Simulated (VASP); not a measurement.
# ErSi3: single point with PBE

Crystal: ErSi3.

```xyz
4
Lattice="4.0846 0.0000 0.0000 0.0000 4.0846 0.0000 0.0000 0.0000 4.0846" Properties=species:S:1:pos:R:3 pbc="T T T"
Er    0.0000    0.0000    0.0000
Si    0.0000    2.0423    2.0423
Si    2.0423    2.0423    0.0000
Si    2.0423    0.0000    2.0423
```

- Program: VASP 6.6.1
- Task: single point
- Functional: PBE
- Potentials or basis: VASP PAW PBE potentials, release 64 (Er, Si)
- Cutoff: 520 eV
- k mesh: 8 × 8 × 8
- Occupations: gaussian, width 0.05 eV
- Spin: no spin polarisation
- Dipole correction: no
- Further INCAR settings: ALGO = Normal; EDIFF = 1e-06; NBANDS = 25

```yaml
Pressure: -4.0 GPa
Band_gap_on_the_k_mesh: zero (band 17 reaches 7.40 eV, above the bottom of band 18 at 7.13 eV)
```

Levels at points of the mesh, in eV from the Fermi level:
```csv
k point,band 13,band 14,band 15,band 16,band 17,band 18,band 19,band 20,band 21,band 22
"(0.00, 0.00, 0.00)",-0.41,-0.18,-0.02,-0.02,-0.02,1.36,2.29,2.29,2.29,2.85
"(0.50, 0.00, 0.00)",-0.39,-0.22,-0.14,-0.14,0.07,0.57,0.57,0.84,1.56,3.17
"(0.50, 0.50, 0.00)",-0.43,-0.40,-0.17,-0.17,-0.15,-0.12,0.27,1.72,1.72,3.71
"(0.50, 0.50, 0.50)",-0.19,-0.19,-0.14,-0.14,-0.14,-0.11,1.62,5.34,5.34,6.67
```

It took 6 min on 1 thread of Intel Xeon 8259CL, with other jobs on the host, peak memory 0.22 GiB.

Caveat: spin-orbit coupling is left out, which moves the levels of the heavy elements; without U or exact exchange the f levels are misplaced, which can close gaps and shift moments and volumes. Spin polarisation is off, so any magnetic state and its effect on volume and gap are missing.
